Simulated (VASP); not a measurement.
Here is a VASP 6.6.1 calculation.

INCAR

```
SYSTEM = Y
PREC = Accurate
ENCUT = 400
EDIFF = 1E-8
ISMEAR = -1
SIGMA = 0.05
LREAL = .FALSE.
LASPH = .TRUE.
NELM = 120
ALGO = Normal
ISIF = 2
LWAVE = .FALSE.
LCHARG = .FALSE.
GGA = CA
LEFG = .TRUE.
NBANDS = 12
GGA_COMPAT = .FALSE.
```

Contents of KPOINTS:

```
regular mesh
0
G
  13 13 13
  0 0 0
```

File POSCAR:

```
Y
1.0
    0.0000000000      2.4850000000      2.4353000000
    2.4850000000      0.0000000000      2.4353000000
    2.4850000000      2.4850000000      0.0000000000
Y
1
Direct
    0.0000000000      0.0000000000      0.0000000000
```

Potentials or basis: VASP PAW LDA potentials, release 64 (Y_sv).

The run is started by

```sh
$ cat potpaw_LDA.64/Y_sv/POTCAR > POTCAR
$ mpirun -np 1 vasp_std > vasp.out
```

Question: What does it give for the band gap on the k mesh?

Answer: Zero (an odd number of electrons rules out a gap without spin polarisation).

Question: Predict the pressure.

Answer: -1.1 GPa.

Electric field gradients, principal values (V/Å²):
```csv
atom,least,middle,greatest (by size)
1 Y,-0.811,-0.811,1.621
```

Caveat: the cell differs from its parent crystal (zz strain of -2 %); without QUAD_EFG the Cq values of the log hold for a quadrupole moment of 1 mb, not for the nuclei.

Timing: the VASP run behind this needed 26 s on one MPI rank of Intel Xeon (Emerald Rapids). The host was shared, so the time is rough.
